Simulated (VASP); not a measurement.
# GaSb in VASP: a series of runs, part 2 of 2

VASP 6.6.1. Earlier steps stand in the parts before.

## 3. Single point, PBE

Input file INCAR:

```
ALGO = Normal ; DIPOL = 0.5 0.5 0.333
EDIFF = 1E-6 ; ENCUT = 400
GGA = PE ; GGA_COMPAT = False
IDIPOL = 3 ; ISIF = 2
ISMEAR = -1 ; LASPH = True
LCHARG = False ; LDIPOL = True
LREAL = False ; LWAVE = False
NBANDS = 16 ; NELM = 120
NELMDL = -8 ; PREC = Accurate
SIGMA = 0.05
```

Input file KPOINTS:

```
k-points
0
Gamma
  6 6 1
```

Input file POSCAR:

```
GaSb
1.0
    4.3260953433      0.0000000000      0.0000000000
   -2.1630476717      3.7465084664      0.0000000000
    0.0000000000      0.0000000000     24.6000000000
Ga Sb
1 1
Direct
    0.3333333333      0.6666666667      0.3202174104
    0.6666666667      0.3333333333      0.3464492562
```

Potentials or basis: VASP PAW PBE potentials, release 64 (Ga_d, Sb).

Command:

```sh
$ cat potpaw_PBE.64/Ga_d/POTCAR potpaw_PBE.64/Sb/POTCAR > POTCAR
$ mpirun -np 1 vasp_std > vasp.out
```

OUTCAR:

```text
EDIFF = 1E-6
   ENCUT = 400
   GGA = PE
   ISIF = 2
   ISMEAR = -1
   LASPH = True
   LREAL = False
   NELM = 120
   NELMDL = -8
   PREC = Accurate

 ion  position               nearest neighbor table
   1  0.333  0.667  0.320-   2 2.58   2 2.58   2 2.58
   2  0.667  0.333  0.346-   1 2.58   1 2.58   1 2.58

  LATTYP: Found a hexagonal cell.
 ALAT       =     4.3260953433
 C/A-ratio  =     5.6864211368

  Lattice vectors:

 A1 = (   4.3260953433,   0.0000000000,   0.0000000000)
 A2 = (  -2.1630476717,   3.7465084664,   0.0000000000)
 A3 = (   0.0000000000,   0.0000000000,  24.6000000000)

Analysis of symmetry for initial positions (statically):
=====================================================================
 Subroutine PRICEL returns:
 Original cell was already a primitive cell.

 Routine SETGRP: Setting up the symmetry group for a
 hexagonal supercell.

 Subroutine GETGRP returns: Found  6 space group operations
 (whereof  6 operations were pure point group operations)
 out of a pool of 24 trial point group operations.

The static configuration has the point symmetry C_3v.

Analysis of symmetry for dynamics (positions and initial velocities):
=====================================================================
 Subroutine PRICEL returns:
 Original cell was already a primitive cell.

 Routine SETGRP: Setting up the symmetry group for a
 hexagonal supercell.

 Subroutine GETGRP returns: Found  6 space group operations
 (whereof  6 operations were pure point group operations)
 out of a pool of 24 trial point group operations.

The dynamic configuration has the point symmetry C_3v.

 Subroutine INISYM returns: Found  6 space group operations
 (whereof  6 operations are pure point group operations),
 and found     1 'primitive' translations

----------------------------------------------------------------------------------------

                                     Primitive cell

  volume of cell :     398.7107

  direct lattice vectors                    reciprocal lattice vectors
     4.326095343  0.000000000  0.000000000     0.231155331  0.133457592  0.000000000
    -2.163047672  3.746508466  0.000000000     0.000000000  0.266915185  0.000000000
     0.000000000  0.000000000 24.600000000     0.000000000  0.000000000  0.040650407

  length of vectors
     4.326095343  4.326095343 24.600000000     0.266915185  0.266915185  0.040650407

  position of ions in fractional coordinates (direct lattice)
     0.333333333  0.666666667  0.320217410
     0.666666667  0.333333333  0.346449256

  ion indices of the primitive-cell ions
   primitive index   ion index
                 1           1
                 2           2

----------------------------------------------------------------------------------------

 KPOINTS: k-points

Automatic generation of k-mesh.
 Grid dimensions read from file:
 generate k-points for:    6    6    1

 Generating k-lattice:

  Cartesian coordinates                     Fractional coordinates (reciprocal lattice)
     0.038525888  0.022242932  0.000000000     0.166666667  0.000000000  0.000000000
     0.000000000  0.044485864  0.000000000     0.000000000  0.166666667  0.000000000
     0.000000000  0.000000000  0.040650407     0.000000000  0.000000000  1.000000000

  Length of vectors
     0.044485864  0.044485864  0.040650407

  Shift w.r.t. Gamma in fractional coordinates (k-lattice)
     0.000000000  0.000000000  0.000000000

 Subroutine IBZKPT returns following result:
 ===========================================

 Found      7 irreducible k-points:

 Following reciprocal coordinates:
            Coordinates               Weight
  0.000000  0.000000  0.000000      1.000000
  0.166667 -0.000000  0.000000      6.000000
  0.333333  0.000000  0.000000      6.000000
  0.500000 -0.000000  0.000000      3.000000
  0.166667  0.166667  0.000000      6.000000
  0.333333  0.166667  0.000000     12.000000
  0.333333  0.333333  0.000000      2.000000
   k-points           NKPTS =      7   k-points in BZ     NKDIM =      7   number of bands    NBANDS=     16
   number of dos      NEDOS =    301   number of ions     NIONS =      2
   total plane-waves  NPLWV = 125440
   dimension x,y,z NGX =    28 NGY =   28 NGZ =  160
   dimension x,y,z NGXF=    56 NGYF=   56 NGZF=  320
   ions per type =               1   1
   NGX,Y,Z   is equivalent  to a cutoff of  10.76, 10.76, 10.81 a.u.
   NGXF,Y,Z  is equivalent  to a cutoff of  21.52, 21.52, 21.63 a.u.
 SYSTEM =  unknown system
   PREC   = accura    normal or accurate (medium, high low for compatibility)
   ISTART =      0    job   : 0-new  1-cont  2-samecut
   ICHARG =      2    charge: 1-file 2-atom 10-const
   ISPIN  =      1    spin polarized calculation?
   LNONCOLLINEAR =      F non collinear calculations
   LSORBIT =      F    spin-orbit coupling
   LASPH  =      T    aspherical Exc in radial PAW
   ENCUT  =  400.0 eV  29.40 Ry    5.42 a.u.   7.05  7.05 40.12*2*pi/ulx,y,z
   NELM   =    120;   NELMIN=  2; NELMDL= -8     # of ELM steps
   EDIFF  = 0.1E-05   stopping-criterion for ELM
   LREAL  =      F    real-space projection
   EDIFFG = 0.1E-04   stopping-criterion for IOM
   NSW    =      0    number of steps for IOM
   IBRION =     -1    ionic relax: 0-MD 1-quasi-New 2-CG
   NFREE  =      0    steps in history (QN), initial steepest desc. (CG)
   ISIF   =      2    stress and relaxation
   ISYM   =      2    0-nonsym 1-usesym 2-fastsym
   POTIM  = 0.5000    time-step for ionic-motion
   TEBEG  =    0.0;   TEEND  =   0.0 temperature during run
   PSTRESS=    0.0 pullay stress
   NELECT =      18.0000    total number of electrons
   NUPDOWN=      -1.0000    fix difference up-down
   EMIN   =  10.00;   EMAX   =-10.00  energy-range for DOS
   EFERMI =   0.00;   METHOD = LEGACY
   ISMEAR =    -1;   SIGMA  =   0.05  broadening in eV -4-tet -1-fermi 0-gaus
   EFERMI_NEDOS =   21; number of points for ismear=-14 and -15
   IALGO  =     38    algorithm
   IMIX   =      4    mixing-type and parameters
     AMIX     =   0.40;   BMIX     =  1.00
     AMIX_MAG =   1.60;   BMIX_MAG =  1.00
  volume/ion in A,a.u.               =     199.36      1345.32
  Fermi-wavevector in a.u.,A,eV,Ry     =   0.582925  1.101569  4.623288  0.339802
  Thomas-Fermi vector in A             =   1.628023
   LORBIT       =      0    0 simple, 1 ext, 2 COOP (PROOUT), +10 PAW based schemes
   GGA     = PE    functional components
   LHFCALC =     F    Hartree Fock is set to
   AEXX    =    0.0000 exact exchange contribution
   IVDW    =     0    specifies the selected vdW correction
   LEPSILON=     F    determine dielectric tensor
   LRPA    =     F    only Hartree local field effects (RPA)
 non-spin polarized calculation
  energy-cutoff  :      400.00
  volume of cell :      398.71
 maximum number of plane-waves:      7278
   NGX = 15   NGY = 15   NGZ = 81

 dipolmoment           0.000000      0.000000     -0.000001 electrons x Angstroem

 number of electron      17.9999988 magnetization

 dipolmoment           0.000000      0.000000      0.043001 electrons x Angstroem

 Free energy of the ion-electron system (eV)
  ---------------------------------------------------
  ext. energy  EPLUGINS =         0.00000000
  ---------------------------------------------------
  free energy    TOTEN  =        -6.56467235 eV

  energy without entropy =       -6.56466001  energy(sigma->0) =       -6.56466618

 E-fermi :  -3.1311     XC(G=0):  -1.8209

 val. band max:       -3.5980319854   @ k =   0.3333   0.3333   0.0000
 cond. band min:      -2.7103742397   @ k =   0.0000   0.0000   0.0000
 fundamental gap:      0.8876577457
 Fermi energy:        -3.1310783339

 k-point     1 :       0.0000    0.0000    0.0000
  band No.  band energies     occupation
      1     -18.2362      2.00000
      2     -18.1775      2.00000
      3     -18.1775      2.00000
      4     -18.1220      2.00000
      5     -18.1220      2.00000
      6     -13.6589      2.00000
[... 8 lines left out ...]
     15       1.3203      0.00000
     16       1.8123      0.00000
[... 96 lines left out ...]
 k-point     7 :       0.3333    0.3333    0.0000
  band No.  band energies     occupation
      1     -18.2045      2.00000
      2     -18.2024      2.00000
      3     -18.1792      2.00000
      4     -18.1315      2.00000
      5     -18.1036      2.00000
      6     -11.8329      2.00000
[... 8 lines left out ...]
     15       3.4200      0.00000
     16       3.4278      0.00000

------------------------ aborting loop because EDIFF is reached ----------------------------------------

 vacuum level on the upper side and lower side of the slab       (xc-potential included)         0.227        -0.244

  FORCE on cell =-STRESS in cart. coord.  units (eV):
  Direction    XX          YY          ZZ          XY          YZ          ZX
  --------------------------------------------------------------------------------------
  -------------------------------------------------------------------------------------
  Total        0.8270004      0.8270004      0.0765894     -0.0000000      0.0000000     -0.0000000
  in kB        3.3232147      3.3232147      0.3077666     -0.0000000      0.0000000     -0.0000000
  external PRESSURE =       2.3180653 kB  Pullay stress =       0.0000000 kB

 VOLUME and BASIS-vectors are now :
 -----------------------------------------------------------------------------
  energy-cutoff  :      400.00
  volume of cell :      398.71
      direct lattice vectors                 reciprocal lattice vectors
     4.326095343  0.000000000  0.000000000     0.231155331  0.133457592  0.000000000
    -2.163047672  3.746508466  0.000000000     0.000000000  0.266915185  0.000000000
     0.000000000  0.000000000 24.600000000     0.000000000  0.000000000  0.040650407

 POSITION                                       TOTAL-FORCE (eV/Angst)
 -----------------------------------------------------------------------------------
     -0.00000      2.49767      7.87735        -0.000000      0.000000     -0.207736
      2.16305      1.24884      8.52265         0.000000     -0.000000      0.207736
 -----------------------------------------------------------------------------------
    total drift:                                0.000002     -0.000001     -0.000168

  FREE ENERGIE OF THE ION-ELECTRON SYSTEM (eV)
  ---------------------------------------------------
  free  energy   TOTEN  =        -6.5646723539 eV

  energy  without entropy=       -6.5646600069  energy(sigma->0) =       -6.56466618

 vacuum level on the upper side and lower side of the slab         1.550         1.034
```

stdout:

```text
POSCAR found type information on POSCAR GaSb
 POSCAR found :  2 types and       2 ions
 scaLAPACK will be used
 LDA part: xc-table for (Slater+PW92), standard interpolation
 POSCAR, INCAR and KPOINTS ok, starting setup
 FFT: planning ... GRIDC
 FFT: planning ... GRID_SOFT
 FFT: planning ... GRID
 WAVECAR not read
 entering main loop
```

It took 64 s on 1 thread of Intel Xeon 8481C, shared host; peak memory 0.36 GiB.

Results:

* Free energy: -6.5647 eV
* Largest force: 0.208 eV/Å
* Band gap on the k mesh: 0.89 eV (least direct gap 0.95 eV)

Forces on the atoms (eV/Å):
```
Ga   0.000  0.000 -0.208
Sb   0.000  0.000  0.208
```

Caveat: spin-orbit coupling is left out, which moves the levels of the heavy elements.

## 4. Single point, PBE

Input file INCAR:

```
SYSTEM = GaSb
  ALGO = Normal
  DIPOL = 0.5 0.5 0.333
  EDIFF = 1E-6
  ENCUT = 400
  GGA = PE
  GGA_COMPAT = .FALSE.
  IDIPOL = 3
  ISIF = 2
  ISMEAR = 1
  LASPH = .TRUE.
  LCHARG = .TRUE.
  LDIPOL = .TRUE.
  LELF = .TRUE.
  LREAL = .FALSE.
  LVACPOTAV = .TRUE.
  LVHAR = .TRUE.
  LWAVE = .FALSE.
  NBANDS = 16
  NELM = 120
  NELMDL = -8
  PREC = Accurate
  SIGMA = 0.124
```

Input file KPOINTS:

```
k-points
0
G
  6 6 1
  0 0 0
```

POSCAR is that of step 3.

Command:

```sh
$ cat potpaw_PBE.64/Ga_d/POTCAR potpaw_PBE.64/Sb/POTCAR > POTCAR
$ mpirun -np 1 vasp_std > vasp.out
```

Wall time 39 s (1 thread of Intel Xeon 8481C, shared host); peak memory 0.36 GiB.

Results (log left out):

| Quantity | Value |
| --- | --- |
| Free energy | -6.5640 eV |
| Largest force | 0.200 eV/Å |
| Band gap on the k mesh | 0.89 eV (least direct gap 0.95 eV) |

Forces on the atoms (eV/Å):
```
Ga   0.000  0.000 -0.200
Sb   0.000  0.000  0.200
```

Levels at points of the mesh, in eV from the valence-band top:
```
           k point  band 7  band 8  band 9  band 10  band 11  band 12
(0.00, 0.00, 0.00)   -2.43   -0.06   -0.06     0.89     3.05     4.22
(0.50, 0.00, 0.00)   -5.84   -1.44   -0.54     1.35     2.25     5.74
```

Caveat: spin-orbit coupling is left out, which moves the levels of the heavy elements.

## 5. Overview

| smearing | gap on the mesh (eV) | largest force (eV/Å) |
| --- | --- | --- |
| gaussian 0.01 eV | 0.89 | 0.21 |
| fermi-dirac 0.05 eV | 0.89 | 0.21 |
| methfessel-paxton 0.124 eV | 0.89 | 0.20 |

Alike in all rows: task single point; level PBE; potentials or basis VASP PAW PBE potentials, release 64 (Ga_d, Sb); no spin polarisation; cell as given; k mesh 6 × 6 × 1; cutoff (eV) 400.

Caveats: spin-orbit coupling is left out, which moves the levels of the heavy elements.

Absolute energies hang on the potentials; compare differences alone.
